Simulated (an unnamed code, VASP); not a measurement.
**MgS in VASP and in the unnamed code**

```
Mg S
1.0
     3.61091    0.00000    0.00000
    -1.80545    3.12714    0.00000
     0.00000    0.00000    3.30526
Mg S
1 1
Direct
  0.00000 0.00000 0.50000
  0.66667 0.33333 0.00000
```

Alike in both runs: task relaxation of cell and atoms; functional HF; k mesh 5 × 5 × 4; occupations fermi-dirac, width 0.05 eV; no spin polarisation.

```csv
,VASP,unnamed code
version,VASP 6.6.1,unnamed code
potentials or method,"VASP PAW PBE potentials, release 64 (Mg, S)",unnamed-code PAW
plane-wave cutoff (eV),600,420
valence electrons in the cell,8,16
```

The unnamed code gave:

| Quantity | Value |
| --- | --- |
| gap on the k mesh at the Fermi level, each at its own relaxed structure (eV) | 8.58 |
| relaxed volume (Å³/atom) | 19.32 |
| relaxed length of the cell vector where the two differ most in proportion (Å) | 3.657 |

**Question.** Which values does VASP return?

**Answer.** gap on the k mesh at the Fermi level, each at its own relaxed structure (eV): 8.55; relaxed volume (Å³/atom): 19.18; relaxed length of the cell vector where the two differ most in proportion (Å): 3.648.

VASP's potentials were made for PBE, not for HF. VASP's potentials hold 8 valence electrons a cell and the unnamed code's 16, so a difference there can come from the potentials and not from the codes.

The k mesh is coarse, so the values compare programs but aren't converged. Noted on the unnamed code's run: odd divisions of the mesh miss points on the zone boundary, where band edges often lie, so the gap on the mesh can be too wide; the plane-wave basis is chosen anew once the cell has moved, so the energies of steps on either side of that aren't comparable.

How long it took:

|  | VASP | unnamed code |
| --- | --- | --- |
| wall time | not given | 18 s |
| run on | 1 core | 2 threads |
| processor | Intel Xeon Platinum 8259CL (Skylake/Cascade Lake) | AMD EPYC 7R13 (Zen 3) |
| GPUs | none | 1 NVIDIA H100 GPU |
| launch command | `mpirun -np 1 vasp_std > vasp.out` | not recorded |

Each time is that of a single run on a host shared with other jobs, which can slow it. The unnamed code's time covers its whole relaxation, of 5 steps. The unnamed code was a development build. These times show the scale of the cost.
